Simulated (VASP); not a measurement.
# Ni (Fm-3m) in VASP: single point with LDA

Aim: the single point of Ni with LDA.

All numbers are computed with VASP 6.6.1; they aren't measurements. Logs are shortened: lines on timing, memory, paths and dates and some standing lists are left out, and cuts for length are marked.

## 1. The cell of the first run

The structure is cubic, space group Fm-3m (No. 225). Conventional cell: a = 3.421 Å, b = 3.421 Å, c = 3.421 Å, α = 90.00°, β = 90.00°, γ = 90.00°. Ni (site symmetry m-3m) has 12 Ni at 2.42 Å within 3.2 Å.

## 2. Single point, LDA

INCAR reads:

```
ALGO = Normal
EDIFF = 1E-7
ENCUT = 520
ISIF = 2
ISMEAR = -1
LASPH = T
LCHARG = F
LREAL = F
LWAVE = F
NBANDS = 11
NELM = 100
PREC = Accurate
SIGMA = 0.13605693000000002
```

KPOINTS reads:

```
k-points
0
Gamma
  16 16 16
```

POSCAR reads:

```
Ni
1.0
    0.0000000000      1.7104318187      1.7104318187
    1.7104318187      0.0000000000      1.7104318187
    1.7104318187      1.7104318187      0.0000000000
Ni
1
Direct
    0.0000000000      0.0000000000      0.0000000000
```

Potentials or basis: VASP PAW LDA potentials, release 64 (Ni).

The run is started by

```bash
> cat potpaw_LDA.64/Ni/POTCAR > POTCAR
> mpirun -np 1 vasp_std > vasp.out
```

OUTCAR:

```text
EDIFF = 1E-7
   ENCUT = 520
   ISIF = 2
   ISMEAR = -1
   LASPH = T
   LREAL = F
   NELM = 100
   PREC = Accurate

 ion  position               nearest neighbor table
   1  0.000  0.000  0.000-

  LATTYP: Found a face centered cubic cell.
 ALAT       =     3.4208636374

  Lattice vectors:

 A1 = (   0.0000000000,   1.7104318187,   1.7104318187)
 A2 = (   1.7104318187,   0.0000000000,   1.7104318187)
 A3 = (   1.7104318187,   1.7104318187,   0.0000000000)

Analysis of symmetry for initial positions (statically):
=====================================================================
 Subroutine PRICEL returns:
 Original cell was already a primitive cell.

 Routine SETGRP: Setting up the symmetry group for a
 face centered cubic supercell.

 Subroutine GETGRP returns: Found 48 space group operations
 (whereof 48 operations were pure point group operations)
 out of a pool of 48 trial point group operations.

The static configuration has the point symmetry O_h .

Analysis of symmetry for dynamics (positions and initial velocities):
=====================================================================
 Subroutine PRICEL returns:
 Original cell was already a primitive cell.

 Routine SETGRP: Setting up the symmetry group for a
 face centered cubic supercell.

 Subroutine GETGRP returns: Found 48 space group operations
 (whereof 48 operations were pure point group operations)
 out of a pool of 48 trial point group operations.

The dynamic configuration has the point symmetry O_h .

 Subroutine INISYM returns: Found 48 space group operations
 (whereof 48 operations are pure point group operations),
 and found     1 'primitive' translations

----------------------------------------------------------------------------------------

                                     Primitive cell

  volume of cell :      10.0080

  direct lattice vectors                    reciprocal lattice vectors
     0.000000000  1.710431819  1.710431819    -0.292323842  0.292323842  0.292323842
     1.710431819  0.000000000  1.710431819     0.292323842 -0.292323842  0.292323842
     1.710431819  1.710431819  0.000000000     0.292323842  0.292323842 -0.292323842

  length of vectors
     2.418915876  2.418915876  2.418915876     0.506319746  0.506319746  0.506319746

  position of ions in fractional coordinates (direct lattice)
     0.000000000  0.000000000  0.000000000

  ion indices of the primitive-cell ions
   primitive index   ion index
                 1           1
[... 73 lines left out ...]
   LREAL  =      F    real-space projection
   EDIFFG = 0.1E-05   stopping-criterion for IOM
   NSW    =      0    number of steps for IOM
   IBRION =     -1    ionic relax: 0-MD 1-quasi-New 2-CG
   NFREE  =      0    steps in history (QN), initial steepest desc. (CG)
   ISIF   =      2    stress and relaxation
   ISYM   =      2    0-nonsym 1-usesym 2-fastsym
   POTIM  = 0.5000    time-step for ionic-motion
   TEBEG  =    0.0;   TEEND  =   0.0 temperature during run
   PSTRESS=    0.0 pullay stress
   NELECT =      10.0000    total number of electrons
   NUPDOWN=      -1.0000    fix difference up-down
   EMIN   =  10.00;   EMAX   =-10.00  energy-range for DOS
   EFERMI =   0.00;   METHOD = LEGACY
   ISMEAR =    -1;   SIGMA  =   0.14  broadening in eV -4-tet -1-fermi 0-gaus
   EFERMI_NEDOS =   21; number of points for ismear=-14 and -15
   IALGO  =     38    algorithm
   IMIX   =      4    mixing-type and parameters
     AMIX     =   0.40;   BMIX     =  1.00
     AMIX_MAG =   1.60;   BMIX_MAG =  1.00
  volume/ion in A,a.u.               =      10.01        67.54
  Fermi-wavevector in a.u.,A,eV,Ry     =   1.636662  3.092843 36.445427  2.678663
  Thomas-Fermi vector in A             =   2.727931
   LORBIT       =      0    0 simple, 1 ext, 2 COOP (PROOUT), +10 PAW based schemes
   GGA     = CA    functional components
   LHFCALC =     F    Hartree Fock is set to
   AEXX    =    0.0000 exact exchange contribution
   IVDW    =     0    specifies the selected vdW correction
   LEPSILON=     F    determine dielectric tensor
   LRPA    =     F    only Hartree local field effects (RPA)
 non-spin polarized calculation
  energy-cutoff  :      520.00
  volume of cell :       10.01
 maximum number of plane-waves:       290
 NGX is ok and might be reduce to    18
   NGX =  9   NGY =  9   NGZ =  9

 number of electron      10.0000000 magnetization

 number of electron       9.9999991 magnetization

 Free energy of the ion-electron system (eV)
  ---------------------------------------------------
  ext. energy  EPLUGINS =         0.00000000
  ---------------------------------------------------
  free energy    TOTEN  =        -6.62260284 eV

  energy without entropy =       -6.48799612  energy(sigma->0) =       -6.55529948

 E-fermi :  10.1731     XC(G=0): -14.1150

 val. band max:       10.1661227465   @ k =  -0.4375   0.3750   0.0000
 cond. band min:      10.1797409127   @ k =   0.5000   0.2500   0.0000
 fundamental gap:      0.0136181662
 Fermi energy:        10.1730591265

 k-point     1 :       0.0000    0.0000    0.0000
  band No.  band energies     occupation
      1       0.7153      2.00000
      2       8.0129      2.00000
      3       8.0129      2.00000
      4       8.0129      2.00000
      5       9.2867      1.99704
      6       9.2867      1.99704
      7      34.7435      0.00000
      8      39.1955      0.00000
      9      39.1955      0.00000
     10      39.1955      0.00000
     11      42.5370      0.00000
[... 309 lines left out ...]
 k-point    24 :      -0.0625    0.0625    0.0000
  band No.  band energies     occupation
      1       1.1463      2.00000
      2       7.8782      2.00000
      3       8.1097      2.00000
      4       8.1290      2.00000
      5       9.1867      1.99858
      6       9.3041      1.99664
      7      33.6028      0.00000
      8      35.5553      0.00000
      9      37.8403      0.00000
     10      39.8062      0.00000
     11      42.5969      0.00000

 [... further k-points ...]
[... 5 lines left out ...]
  --------------------------------------------------------------------------------------
  -------------------------------------------------------------------------------------
  Total        0.0290697      0.0290697      0.0290697      0.0000000     -0.0000000     -0.0000000
  in kB        4.6537633      4.6537633      4.6537633      0.0000000     -0.0000000     -0.0000000
  external PRESSURE =       4.6537633 kB  Pullay stress =       0.0000000 kB

 VOLUME and BASIS-vectors are now :
 -----------------------------------------------------------------------------
  energy-cutoff  :      520.00
  volume of cell :       10.01
      direct lattice vectors                 reciprocal lattice vectors
     0.000000000  1.710431819  1.710431819    -0.292323842  0.292323842  0.292323842
     1.710431819  0.000000000  1.710431819     0.292323842 -0.292323842  0.292323842
     1.710431819  1.710431819  0.000000000     0.292323842  0.292323842 -0.292323842

 POSITION                                       TOTAL-FORCE (eV/Angst)
 -----------------------------------------------------------------------------------
      0.00000      0.00000      0.00000         0.000000      0.000000     -0.000000
 -----------------------------------------------------------------------------------
    total drift:                                0.000000      0.000000     -0.000000

  FREE ENERGIE OF THE ION-ELECTRON SYSTEM (eV)
  ---------------------------------------------------
  free  energy   TOTEN  =        -6.6226028416 eV

  energy  without entropy=       -6.4879961178  energy(sigma->0) =       -6.55529948
```

Wall time 27 s (1 thread of Intel Xeon 8259CL, shared host); peak memory 0.12 GiB.

What came out:

- Free energy: -6.6226 eV
- Pressure: 0.5 GPa
- Band gap on the k mesh: zero (band 5 reaches 10.32 eV, above the bottom of band 6 at 9.24 eV)

Caveat: the run has no spin polarisation. Spin polarisation is off, so any magnetic state and its effect on volume and gap are missing.
